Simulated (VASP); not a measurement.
# CaO (P-3m1) in VASP: single point with PBE

Aim: the single point of CaO with PBE.

Program: VASP 6.6.1. These are calculated values, not measurements. Logs are shortened: lines on timing, memory, paths and dates and some standing lists are left out, and cuts for length are marked.

### Step 1. The cell of the first run

Symmetry: P-3m1, No. 164, trigonal system. Conventional cell: a = 3.383 Å, b = 3.383 Å, c = 14.232 Å, α = 90.00°, β = 90.00°, γ = 120.00°. Within 3.2 Å of Ca (site symmetry -3m) lie 6 O at 2.40 Å. Within 3.2 Å of Ca (site symmetry 3m) lie 6 O at 2.40 Å. Ca (site symmetry 3m) has 6 O at 2.44 Å within 3.2 Å. O (site symmetry 3m) has 6 Ca at 2.40 Å within 3.2 Å. Within 3.2 Å of O (site symmetry 3m) lie 6 Ca at 2.40 to 2.44 Å and 1 O at 2.91 Å. O (site symmetry -3m) has 6 Ca at 2.44 Å and 2 O at 2.91 Å within 3.2 Å.

### Step 2. Single point, PBE

INCAR reads:

```
SYSTEM = CaO
PREC = Accurate
ENCUT = 520
EDIFF = 1E-6
ISMEAR = 0
SIGMA = 0.02
LREAL = .False.
LASPH = .True.
NELM = 80
ALGO = Normal
ISIF = 2
LWAVE = .False.
LCHARG = .False.
GGA = PE
NBANDS = 51
```

KPOINTS reads:

```
Automatic mesh
0
Gamma
  9 9 3
  0 0 0
```

POSCAR reads:

```
CaO
1.0
    3.3830313580      0.0000000000      0.0000000000
   -1.6915156790      2.9297910979      0.0000000000
    0.0000000000      0.0000000000     14.2315404682
Ca O
5 5
Direct
    0.0000000000      0.0000000000      0.0000000000
    0.3333333333      0.6666666667      0.1969628132
    0.6666666667      0.3333333333      0.3977331374
    0.3333333333      0.6666666667      0.6022668626
    0.6666666667      0.3333333333      0.8030371868
    0.6666666667      0.3333333333      0.0984789515
    0.0000000000      0.0000000000      0.2952313717
    0.0000000000      0.0000000000      0.5000000000
    0.0000000000      0.0000000000      0.7047686283
    0.3333333333      0.6666666667      0.9015210485
```

Potentials or basis: VASP PAW PBE potentials, release 64 (Ca_sv, O).

Started as:

```
cat potpaw_PBE.64/Ca_sv/POTCAR potpaw_PBE.64/O/POTCAR > POTCAR
mpirun -np 1 vasp_std > vasp.out
```

OUTCAR:

```text
SYSTEM = CaO
   PREC = Accurate
   ENCUT = 520
   EDIFF = 1E-6
   ISMEAR = 0
   LREAL = .False.
   LASPH = .True.
   NELM = 80
   ISIF = 2
   GGA = PE

 ion  position               nearest neighbor table
   1  0.000  0.000  0.000-   6 2.40  10 2.40   6 2.40  10 2.40   6 2.40  10 2.40
   2  0.333  0.667  0.197-   7 2.40   7 2.40   7 2.40   6 2.40   6 2.40   6 2.40
   3  0.667  0.333  0.398-   8 2.44   8 2.44   8 2.44   7 2.44   7 2.44   7 2.44
   4  0.333  0.667  0.602-   8 2.44   8 2.44   8 2.44   9 2.44   9 2.44   9 2.44
   5  0.667  0.333  0.803-   9 2.40   9 2.40   9 2.40  10 2.40  10 2.40  10 2.40
   6  0.667  0.333  0.098-   1 2.40   1 2.40   1 2.40   2 2.40   2 2.40   2 2.40
   7  0.000  0.000  0.295-   2 2.40   2 2.40   2 2.40   3 2.44   3 2.44   3 2.44
   8  0.000  0.000  0.500-   3 2.44   4 2.44   3 2.44   4 2.44   3 2.44   4 2.44
   9  0.000  0.000  0.705-   5 2.40   5 2.40   5 2.40   4 2.44   4 2.44   4 2.44
  10  0.333  0.667  0.902-   1 2.40   1 2.40   1 2.40   5 2.40   5 2.40   5 2.40

  LATTYP: Found a hexagonal cell.
 ALAT       =     3.3830313580
 C/A-ratio  =     4.2067421085

  Lattice vectors:

 A1 = (   3.3830313580,   0.0000000000,   0.0000000000)
 A2 = (  -1.6915156790,   2.9297910979,   0.0000000000)
 A3 = (   0.0000000000,   0.0000000000,  14.2315404682)

Analysis of symmetry for initial positions (statically):
=====================================================================
 Subroutine PRICEL returns:
 Original cell was already a primitive cell.

 Routine SETGRP: Setting up the symmetry group for a
 hexagonal supercell.

 Subroutine GETGRP returns: Found 12 space group operations
 (whereof 12 operations were pure point group operations)
 out of a pool of 24 trial point group operations.

The static configuration has the point symmetry D_3d.

Analysis of symmetry for dynamics (positions and initial velocities):
=====================================================================
 Subroutine PRICEL returns:
 Original cell was already a primitive cell.

 Routine SETGRP: Setting up the symmetry group for a
 hexagonal supercell.

 Subroutine GETGRP returns: Found 12 space group operations
 (whereof 12 operations were pure point group operations)
 out of a pool of 24 trial point group operations.

The dynamic configuration has the point symmetry D_3d.

 Subroutine INISYM returns: Found 12 space group operations
 (whereof 12 operations are pure point group operations),
 and found     1 'primitive' translations

----------------------------------------------------------------------------------------

                                     Primitive cell

  volume of cell :     141.0570

  direct lattice vectors                    reciprocal lattice vectors
     3.383031358  0.000000000  0.000000000     0.295592885  0.170660632  0.000000000
    -1.691515679  2.929791098  0.000000000     0.000000000  0.341321264  0.000000000
     0.000000000  0.000000000 14.231540468     0.000000000  0.000000000  0.070266462

  length of vectors
     3.383031358  3.383031358 14.231540468     0.341321264  0.341321264  0.070266462

  position of ions in fractional coordinates (direct lattice)
     0.000000000  0.000000000  0.000000000
     0.333333333  0.666666667  0.196962813
     0.666666667  0.333333333  0.397733137
     0.333333333  0.666666667  0.602266863
     0.666666667  0.333333333  0.803037187
     0.666666667  0.333333333  0.098478951
     0.000000000  0.000000000  0.295231372
     0.000000000  0.000000000  0.500000000
     0.000000000  0.000000000  0.704768628
     0.333333333  0.666666667  0.901521049

  ion indices of the primitive-cell ions
   primitive index   ion index
                 1           1
                 2           2
                 3           3
                 4           4
                 5           5
                 6           6
                 7           7
                 8           8
                 9           9
                10          10

----------------------------------------------------------------------------------------

 KPOINTS: Automatic mesh

Automatic generation of k-mesh.
 Grid dimensions read from file:
 generate k-points for:    9    9    3

 Generating k-lattice:

  Cartesian coordinates                     Fractional coordinates (reciprocal lattice)
     0.032843654  0.018962292  0.000000000     0.111111111  0.000000000  0.000000000
     0.000000000  0.037924585  0.000000000     0.000000000  0.111111111  0.000000000
     0.000000000  0.000000000  0.023422154     0.000000000  0.000000000  0.333333333

  Length of vectors
     0.037924585  0.037924585  0.023422154

  Shift w.r.t. Gamma in fractional coordinates (k-lattice)
     0.000000000  0.000000000  0.000000000

 Subroutine IBZKPT returns following result:
 ===========================================

 Found     31 irreducible k-points:

 Following reciprocal coordinates:
            Coordinates               Weight
  0.000000  0.000000  0.000000      1.000000
  0.111111 -0.000000  0.000000      6.000000
  0.222222 -0.000000  0.000000      6.000000
  0.333333  0.000000  0.000000      6.000000
  0.444444 -0.000000  0.000000      6.000000
  0.111111  0.111111  0.000000      6.000000
[... 16 lines left out ...]
  0.222222  0.111111  0.333333     12.000000
 -0.111111  0.333333  0.333333     12.000000
 [... further k-points ...]
   k-points           NKPTS =     31   k-points in BZ     NKDIM =     31   number of bands    NBANDS=     51
   number of dos      NEDOS =    301   number of ions     NIONS =     10
   total plane-waves  NPLWV =  84672
   dimension x,y,z NGX =    28 NGY =   28 NGZ =  108
   dimension x,y,z NGXF=    56 NGYF=   56 NGZF=  216
   ions per type =               5   5
   NGX,Y,Z   is equivalent  to a cutoff of  13.76, 13.76, 12.62 a.u.
   NGXF,Y,Z  is equivalent  to a cutoff of  27.52, 27.52, 25.23 a.u.
 SYSTEM =  CaO
   PREC   = accura    normal or accurate (medium, high low for compatibility)
   ISTART =      0    job   : 0-new  1-cont  2-samecut
   ICHARG =      2    charge: 1-file 2-atom 10-const
   ISPIN  =      1    spin polarized calculation?
   LNONCOLLINEAR =      F non collinear calculations
   LSORBIT =      F    spin-orbit coupling
   LASPH  =      T    aspherical Exc in radial PAW
   ENCUT  =  520.0 eV  38.22 Ry    6.18 a.u.   6.29  6.29 26.46*2*pi/ulx,y,z
   NELM   =     80;   NELMIN=  2; NELMDL= -5     # of ELM steps
   EDIFF  = 0.1E-05   stopping-criterion for ELM
   LREAL  =      F    real-space projection
   EDIFFG = 0.1E-04   stopping-criterion for IOM
   NSW    =      0    number of steps for IOM
   IBRION =     -1    ionic relax: 0-MD 1-quasi-New 2-CG
   NFREE  =      0    steps in history (QN), initial steepest desc. (CG)
   ISIF   =      2    stress and relaxation
   ISYM   =      2    0-nonsym 1-usesym 2-fastsym
   POTIM  = 0.5000    time-step for ionic-motion
   TEBEG  =    0.0;   TEEND  =   0.0 temperature during run
   PSTRESS=    0.0 pullay stress
   NELECT =      80.0000    total number of electrons
   NUPDOWN=      -1.0000    fix difference up-down
   EMIN   =  10.00;   EMAX   =-10.00  energy-range for DOS
   EFERMI =   0.00;   METHOD = LEGACY
   ISMEAR =     0;   SIGMA  =   0.02  broadening in eV -4-tet -1-fermi 0-gaus
   EFERMI_NEDOS =   21; number of points for ismear=-14 and -15
   IALGO  =     38    algorithm
   IMIX   =      4    mixing-type and parameters
     AMIX     =   0.40;   BMIX     =  1.00
     AMIX_MAG =   1.60;   BMIX_MAG =  1.00
  volume/ion in A,a.u.               =      14.11        95.19
  Fermi-wavevector in a.u.,A,eV,Ry     =   1.355106  2.560779 24.984548  1.836313
  Thomas-Fermi vector in A             =   2.482222
   LORBIT       =      0    0 simple, 1 ext, 2 COOP (PROOUT), +10 PAW based schemes
   GGA     = PE    functional components
   LHFCALC =     F    Hartree Fock is set to
   AEXX    =    0.0000 exact exchange contribution
   IVDW    =     0    specifies the selected vdW correction
   LEPSILON=     F    determine dielectric tensor
   LRPA    =     F    only Hartree local field effects (RPA)
 non-spin polarized calculation
 Gauss-broadening in eV      SIGMA  =   0.02
  energy-cutoff  :      520.00
  volume of cell :      141.06
 maximum number of plane-waves:      3821
 NGX is ok and might be reduce to    28

 number of electron      79.9999990 magnetization

 Free energy of the ion-electron system (eV)
  ---------------------------------------------------
  ext. energy  EPLUGINS =         0.00000000
  ---------------------------------------------------
  free energy    TOTEN  =       -63.48113638 eV

  energy without entropy =      -63.48113638  energy(sigma->0) =      -63.48113638

 E-fermi :   2.6374     XC(G=0): -10.3901

 val. band max:        2.5083142372   @ k =   0.0000   0.0000   0.0000
 cond. band min:       5.9674216893   @ k =   0.4444  -0.0000   0.0000
 fundamental gap:      3.4591074522
 Fermi energy:         2.6373766192

 k-point     1 :       0.0000    0.0000    0.0000
  band No.  band energies     occupation
      1     -35.7209      2.00000
      2     -35.6852      2.00000
      3     -35.2367      2.00000
      4     -35.2074      2.00000
      5     -35.1669      2.00000
      6     -17.2920      2.00000
[... 43 lines left out ...]
     50       9.1558      0.00000
     51       9.2350      0.00000

 k-point     2 :       0.1111   -0.0000    0.0000
  band No.  band energies     occupation
      1     -35.7119      2.00000
      2     -35.6783      2.00000
      3     -35.2267      2.00000
      4     -35.1994      2.00000
      5     -35.1607      2.00000
      6     -17.2442      2.00000
[... 1180 lines left out ...]
 k-point    24 :      -0.1111    0.3333    0.3333
  band No.  band energies     occupation
      1     -35.6709      2.00000
      2     -35.6481      2.00000
      3     -35.1801      2.00000
      4     -35.1632      2.00000
      5     -35.1345      2.00000
      6     -17.1087      2.00000
[... 43 lines left out ...]
     50       9.6088      0.00000
     51       9.6405      0.00000

 [... further k-points ...]

------------------------ aborting loop because EDIFF is reached ----------------------------------------

  FORCE on cell =-STRESS in cart. coord.  units (eV):
  Direction    XX          YY          ZZ          XY          YZ          ZX
  --------------------------------------------------------------------------------------
  -------------------------------------------------------------------------------------
  Total        0.4817240      0.4817240      0.5151813     -0.0000000     -0.0000000      0.0000000
  in kB        5.4715993      5.4715993      5.8516201     -0.0000000     -0.0000000      0.0000000
  external PRESSURE =       5.5982729 kB  Pullay stress =       0.0000000 kB

 VOLUME and BASIS-vectors are now :
 -----------------------------------------------------------------------------
  energy-cutoff  :      520.00
  volume of cell :      141.06
      direct lattice vectors                 reciprocal lattice vectors
     3.383031358  0.000000000  0.000000000     0.295592885  0.170660632  0.000000000
    -1.691515679  2.929791098  0.000000000     0.000000000  0.341321264  0.000000000
     0.000000000  0.000000000 14.231540468     0.000000000  0.000000000  0.070266462

 POSITION                                       TOTAL-FORCE (eV/Angst)
 -----------------------------------------------------------------------------------
      0.00000      0.00000      0.00000        -0.000000      0.000000     -0.000000
     -0.00000      1.95319      2.80308         0.000000      0.000000      0.000483
      1.69152      0.97660      5.66036        -0.000000     -0.000000      0.000203
     -0.00000      1.95319      8.57119         0.000000      0.000000     -0.000203
      1.69152      0.97660     11.42846         0.000000      0.000000     -0.000483
      1.69152      0.97660      1.40151         0.000000     -0.000000     -0.000151
      0.00000      0.00000      4.20160        -0.000000     -0.000000      0.005356
      0.00000      0.00000      7.11577        -0.000000      0.000000     -0.000000
      0.00000      0.00000     10.02994        -0.000000      0.000000     -0.005356
     -0.00000      1.95319     12.83003        -0.000000      0.000000      0.000151
 -----------------------------------------------------------------------------------
    total drift:                                0.000000     -0.000000      0.000000

  FREE ENERGIE OF THE ION-ELECTRON SYSTEM (eV)
  ---------------------------------------------------
  free  energy   TOTEN  =       -63.4811363771 eV

  energy  without entropy=      -63.4811363771  energy(sigma->0) =      -63.48113638
```

It took 3 min on 1 thread of Intel Xeon 6975P-C (Granite Rapids), shared host; peak memory 0.35 GiB.

What came out:

```yaml
Free_energy: -63.4811 eV
Pressure: 0.6 GPa
Largest_force: 0.005 eV/Å
Band_gap_on_the_k_mesh: 3.46 eV (least direct gap 3.77 eV)
```

Forces on the atoms (eV/Å):
```
Ca   0.000  0.000  0.000
Ca   0.000  0.000  0.000
Ca   0.000  0.000  0.000
Ca   0.000  0.000  0.000
Ca   0.000  0.000  0.000
O    0.000  0.000  0.000
O    0.000  0.000  0.005
O    0.000  0.000  0.000
O    0.000  0.000 -0.005
O    0.000  0.000  0.000
```
